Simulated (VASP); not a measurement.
# CdC4 (Im-3m) in VASP: single point with PBE

Aim: the single point of CdC4 with PBE.

Program: VASP 6.6.1. These are calculated values, not measurements. Logs are shortened: lines on timing, memory, paths and dates and some standing lists are left out, and cuts for length are marked.

## (1) The cell of the first run

The structure is cubic, space group Im-3m (No. 229). Conventional cell: a = 5.280 Å, b = 5.280 Å, c = 5.280 Å, α = 90.00°, β = 90.00°, γ = 90.00°. Within 3.0 Å of Cd (site symmetry m-3m) lie 8 C at 2.29 Å. C (site symmetry -3m) has 2 Cd at 2.29 Å and 6 C at 2.64 Å within 3.0 Å.

The cell was generated, and may not be a known phase.

## (2) Single point, PBE

The input, INCAR:

```
PREC = Accurate
ENCUT = 600
EDIFF = 1E-6
ISMEAR = 0
SIGMA = 0.1
LREAL = F
LASPH = T
NELM = 120
ALGO = Normal
ISIF = 2
LWAVE = F
LCHARG = F
GGA = PE
NBANDS = 22
GGA_COMPAT = F
```

The input, KPOINTS:

```
Automatic mesh
0
Gamma
  6 6 6
```

The input, POSCAR:

```
CdC4
1.0
   -2.6398972400      2.6398972400      2.6398972400
    2.6398972400     -2.6398972400      2.6398972400
    2.6398972400      2.6398972400     -2.6398972400
Cd C
1 4
Direct
    0.0000000000      0.0000000000      0.0000000000
    0.0000000000      0.0000000000      0.5000000000
    0.0000000000      0.5000000000      0.0000000000
    0.5000000000      0.0000000000      0.0000000000
    0.5000000000      0.5000000000      0.5000000000
```

Potentials or basis: VASP PAW PBE potentials, release 64 (Cd, C).

The run is started by

```console
> cat potpaw_PBE.64/Cd/POTCAR potpaw_PBE.64/C/POTCAR > POTCAR
> mpirun -np 1 vasp_std > vasp.out
```

OUTCAR:

```text
PREC = Accurate
   ENCUT = 600
   EDIFF = 1E-6
   ISMEAR = 0
   LREAL = F
   LASPH = T
   NELM = 120
   ISIF = 2
   GGA = PE

 ion  position               nearest neighbor table
   1  0.000  0.000  0.000-   2 2.29   3 2.29   4 2.29   5 2.29   2 2.29   3 2.29   4 2.29   5 2.29

   2  0.000  0.000  0.500-   1 2.29   1 2.29
   3  0.000  0.500  0.000-   1 2.29   1 2.29
   4  0.500  0.000  0.000-   1 2.29   1 2.29
   5  0.500  0.500  0.500-   1 2.29   1 2.29

  LATTYP: Found a body centered cubic cell.
 ALAT       =     5.2797944800

  Lattice vectors:

 A1 = (  -2.6398972400,   2.6398972400,   2.6398972400)
 A2 = (   2.6398972400,  -2.6398972400,   2.6398972400)
 A3 = (   2.6398972400,   2.6398972400,  -2.6398972400)

Analysis of symmetry for initial positions (statically):
=====================================================================
 Subroutine PRICEL returns:
 Original cell was already a primitive cell.

 Routine SETGRP: Setting up the symmetry group for a
 body centered cubic supercell.

 Subroutine GETGRP returns: Found 48 space group operations
 (whereof 48 operations were pure point group operations)
 out of a pool of 48 trial point group operations.

The static configuration has the point symmetry O_h .

Analysis of symmetry for dynamics (positions and initial velocities):
=====================================================================
 Subroutine PRICEL returns:
 Original cell was already a primitive cell.

 Routine SETGRP: Setting up the symmetry group for a
 body centered cubic supercell.

 Subroutine GETGRP returns: Found 48 space group operations
 (whereof 48 operations were pure point group operations)
 out of a pool of 48 trial point group operations.

The dynamic configuration has the point symmetry O_h .

 Subroutine INISYM returns: Found 48 space group operations
 (whereof 48 operations are pure point group operations),
 and found     1 'primitive' translations

----------------------------------------------------------------------------------------

                                     Primitive cell

  volume of cell :      73.5904

  direct lattice vectors                    reciprocal lattice vectors
    -2.639897240  2.639897240  2.639897240     0.000000000  0.189401312  0.189401312
     2.639897240 -2.639897240  2.639897240     0.189401312  0.000000000  0.189401312
     2.639897240  2.639897240 -2.639897240     0.189401312  0.189401312  0.000000000

  length of vectors
     4.572436146  4.572436146  4.572436146     0.267853904  0.267853904  0.267853904

  position of ions in fractional coordinates (direct lattice)
     0.000000000  0.000000000  0.000000000
     0.000000000  0.000000000  0.500000000
     0.000000000  0.500000000  0.000000000
     0.500000000  0.000000000  0.000000000
     0.500000000  0.500000000  0.500000000

  ion indices of the primitive-cell ions
   primitive index   ion index
                 1           1
                 2           2
                 3           3
                 4           4
                 5           5

----------------------------------------------------------------------------------------

 KPOINTS: Automatic mesh

Automatic generation of k-mesh.
 Grid dimensions read from file:
 generate k-points for:    6    6    6

 Generating k-lattice:

  Cartesian coordinates                     Fractional coordinates (reciprocal lattice)
     0.000000000  0.031566885  0.031566885     0.166666667  0.000000000  0.000000000
     0.031566885  0.000000000  0.031566885     0.000000000  0.166666667  0.000000000
     0.031566885  0.031566885  0.000000000     0.000000000  0.000000000  0.166666667

  Length of vectors
     0.044642317  0.044642317  0.044642317

  Shift w.r.t. Gamma in fractional coordinates (k-lattice)
     0.000000000  0.000000000  0.000000000

 Subroutine IBZKPT returns following result:
 ===========================================

 Found     16 irreducible k-points:

 Following reciprocal coordinates:
            Coordinates               Weight
  0.000000  0.000000  0.000000      1.000000
  0.166667  0.000000  0.000000     12.000000
  0.333333  0.000000  0.000000     12.000000
  0.500000  0.000000  0.000000      6.000000
  0.166667  0.166667  0.000000     24.000000
  0.333333  0.166667 -0.000000     48.000000
[... 8 lines left out ...]
  0.500000  0.500000  0.333333     12.000000
  0.500000  0.500000  0.500000      1.000000
   k-points           NKPTS =     16   k-points in BZ     NKDIM =     16   number of bands    NBANDS=     22
   number of dos      NEDOS =    301   number of ions     NIONS =      5
   total plane-waves  NPLWV =  64000
   dimension x,y,z NGX =    40 NGY =   40 NGZ =   40
   dimension x,y,z NGXF=    80 NGYF=   80 NGZF=   80
   ions per type =               1   4
   NGX,Y,Z   is equivalent  to a cutoff of  14.54, 14.54, 14.54 a.u.
   NGXF,Y,Z  is equivalent  to a cutoff of  29.09, 29.09, 29.09 a.u.
 SYSTEM =  unknown system
   PREC   = accura    normal or accurate (medium, high low for compatibility)
   ISTART =      0    job   : 0-new  1-cont  2-samecut
   ICHARG =      2    charge: 1-file 2-atom 10-const
   ISPIN  =      1    spin polarized calculation?
   LNONCOLLINEAR =      F non collinear calculations
   LSORBIT =      F    spin-orbit coupling
   LASPH  =      T    aspherical Exc in radial PAW
   ENCUT  =  600.0 eV  44.10 Ry    6.64 a.u.   9.13  9.13  9.13*2*pi/ulx,y,z
   NELM   =    120;   NELMIN=  2; NELMDL= -5     # of ELM steps
   EDIFF  = 0.1E-05   stopping-criterion for ELM
   LREAL  =      F    real-space projection
[... 7 lines left out ...]
   TEBEG  =    0.0;   TEEND  =   0.0 temperature during run
   PSTRESS=    0.0 pullay stress
   NELECT =      28.0000    total number of electrons
   NUPDOWN=      -1.0000    fix difference up-down
   EMIN   =  10.00;   EMAX   =-10.00  energy-range for DOS
   EFERMI =   0.00;   METHOD = LEGACY
   ISMEAR =     0;   SIGMA  =   0.10  broadening in eV -4-tet -1-fermi 0-gaus
   EFERMI_NEDOS =   21; number of points for ismear=-14 and -15
   IALGO  =     38    algorithm
   IMIX   =      4    mixing-type and parameters
     AMIX     =   0.40;   BMIX     =  1.00
     AMIX_MAG =   1.60;   BMIX_MAG =  1.00
  volume/ion in A,a.u.               =      14.72        99.32
  Fermi-wavevector in a.u.,A,eV,Ry     =   1.186280  2.241744 19.146933  1.407260
  Thomas-Fermi vector in A             =   2.322456
   LORBIT       =      0    0 simple, 1 ext, 2 COOP (PROOUT), +10 PAW based schemes
   GGA     = PE    functional components
   LHFCALC =     F    Hartree Fock is set to
   AEXX    =    0.0000 exact exchange contribution
   IVDW    =     0    specifies the selected vdW correction
   LEPSILON=     F    determine dielectric tensor
   LRPA    =     F    only Hartree local field effects (RPA)
 non-spin polarized calculation
 Gauss-broadening in eV      SIGMA  =   0.10
  energy-cutoff  :      600.00
  volume of cell :       73.59
 maximum number of plane-waves:      2491
 NGX is ok and might be reduce to    40

 number of electron      27.9999998 magnetization

 Free energy of the ion-electron system (eV)
  ---------------------------------------------------
  ext. energy  EPLUGINS =         0.00000000
  ---------------------------------------------------
  free energy    TOTEN  =       -16.41494574 eV

  energy without entropy =      -16.40576678  energy(sigma->0) =      -16.41035626

 E-fermi :   1.1450     XC(G=0):  -9.9666

 val. band max:        1.1432178808   @ k =   0.3333   0.1667   0.1667
 cond. band min:       1.2470722075   @ k =   0.5000   0.0000   0.0000
 fundamental gap:      0.1038543267
 Fermi energy:         1.1449714178

 k-point     1 :       0.0000    0.0000    0.0000
  band No.  band energies     occupation
      1     -11.0799      2.00000
      2      -8.6508      2.00000
      3      -8.6508      2.00000
      4      -8.6508      2.00000
      5      -6.8286      2.00000
      6      -6.8286      2.00000
[... 14 lines left out ...]
     21       5.3111      0.00000
     22       5.9348      0.00000

 k-point     2 :       0.1667    0.0000    0.0000
  band No.  band energies     occupation
      1     -10.8598      2.00000
      2      -8.6982      2.00000
      3      -8.6724      2.00000
      4      -8.4961      2.00000
      5      -6.8566      2.00000
      6      -6.8478      2.00000
[... 14 lines left out ...]
     21       5.1441      0.00000
     22       6.7684      0.00000

 k-point     3 :       0.3333    0.0000    0.0000
  band No.  band energies     occupation
      1     -10.2635      2.00000
      2      -8.7897      2.00000
      3      -8.7591      2.00000
      4      -8.0410      2.00000
      5      -6.9073      2.00000
      6      -6.8845      2.00000
[... 14 lines left out ...]
     21       4.8388      0.00000
     22       8.7988      0.00000

 k-point     4 :       0.5000    0.0000    0.0000
  band No.  band energies     occupation
      1      -9.7475      2.00000
      2      -8.9157      2.00000
      3      -8.8340      2.00000
      4      -7.4984      2.00000
      5      -7.1563      2.00000
      6      -6.9308      2.00000
[... 14 lines left out ...]
     21       4.6856      0.00000
     22      10.6066      0.00000

 k-point     5 :       0.1667    0.1667    0.0000
  band No.  band energies     occupation
      1     -10.4449      2.00000
      2      -8.7549      2.00000
      3      -8.7323      2.00000
      4      -8.1903      2.00000
      5      -6.8953      2.00000
      6      -6.8767      2.00000
[... 217 lines left out ...]
 k-point    14 :      -0.3333    0.3333    0.3333
  band No.  band energies     occupation
      1      -9.4534      2.00000
      2      -8.6166      2.00000
      3      -8.6166      2.00000
      4      -7.8758      2.00000
      5      -7.0421      2.00000
      6      -6.9952      2.00000
[... 14 lines left out ...]
     21       4.8430      0.00000
     22       9.6681      0.00000

 k-point    15 :       0.5000    0.5000    0.3333
  band No.  band energies     occupation
      1      -8.9449      2.00000
      2      -8.5867      2.00000
      3      -8.5793      2.00000
      4      -7.5388      2.00000
      5      -7.3654      2.00000
      6      -7.3397      2.00000
[... 14 lines left out ...]
     21       4.7263      0.00000
     22      10.8033      0.00000

 k-point    16 :       0.5000    0.5000    0.5000
  band No.  band energies     occupation
      1      -8.4476      2.00000
      2      -8.4476      2.00000
      3      -8.4476      2.00000
      4      -7.5522      2.00000
      5      -7.5522      2.00000
      6      -7.5522      2.00000
[... 14 lines left out ...]
     21       4.7658      0.00000
     22      11.1933      0.00000

------------------------ aborting loop because EDIFF is reached ----------------------------------------

  FORCE on cell =-STRESS in cart. coord.  units (eV):
  Direction    XX          YY          ZZ          XY          YZ          ZX
  --------------------------------------------------------------------------------------
  -------------------------------------------------------------------------------------
  Total       -3.4352849     -3.4352849     -3.4352849     -0.0000000      0.0000000     -0.0000000
  in kB      -74.7915070    -74.7915070    -74.7915070     -0.0000000      0.0000000     -0.0000000
  external PRESSURE =     -74.7915070 kB  Pullay stress =       0.0000000 kB

 VOLUME and BASIS-vectors are now :
 -----------------------------------------------------------------------------
  energy-cutoff  :      600.00
  volume of cell :       73.59
      direct lattice vectors                 reciprocal lattice vectors
    -2.639897240  2.639897240  2.639897240     0.000000000  0.189401312  0.189401312
     2.639897240 -2.639897240  2.639897240     0.189401312  0.000000000  0.189401312
     2.639897240  2.639897240 -2.639897240     0.189401312  0.189401312  0.000000000

 POSITION                                       TOTAL-FORCE (eV/Angst)
 -----------------------------------------------------------------------------------
      0.00000      0.00000      0.00000        -0.000000      0.000000     -0.000000
      1.31995      1.31995     -1.31995        -0.000000     -0.000000     -0.000000
      1.31995     -1.31995      1.31995         0.000000     -0.000000      0.000000
     -1.31995      1.31995      1.31995        -0.000000      0.000000     -0.000000
      1.31995      1.31995      1.31995         0.000000      0.000000     -0.000000
 -----------------------------------------------------------------------------------
    total drift:                                0.000000     -0.000000      0.000000

  FREE ENERGIE OF THE ION-ELECTRON SYSTEM (eV)
  ---------------------------------------------------
  free  energy   TOTEN  =       -16.4149457398 eV

  energy  without entropy=      -16.4057667797  energy(sigma->0) =      -16.41035626
```

It took 66 s on 1 thread of Intel Xeon 8481C, shared host; peak memory 0.24 GiB.

What came out:

- Free energy: -16.4149 eV
- Pressure: -7.5 GPa
- Band gap on the k mesh: zero (bands 14 and 15 overlap by 2.02 eV)

Levels at points of the mesh, in eV from the Fermi level:
```tsv
k point	band 10	band 11	band 12	band 13	band 14	band 15	band 16	band 17	band 18	band 19
(0.00, 0.00, 0.00)	-3.17	-3.17	-3.17	-1.66	-1.66	-1.66	2.47	2.47	2.47	3.06
(0.50, 0.00, 0.00)	-3.03	-2.16	-0.60	-0.19	0.10	0.29	0.43	1.26	1.48	1.87
(0.50, 0.50, 0.50)	-5.56	-2.78	-2.78	0.29	0.29	0.29	3.55	3.55	3.55	3.62
```

Caveat: the cell stands under tension.

The gap in the log of VASP goes by the Fermi energy; the results here count the filled bands.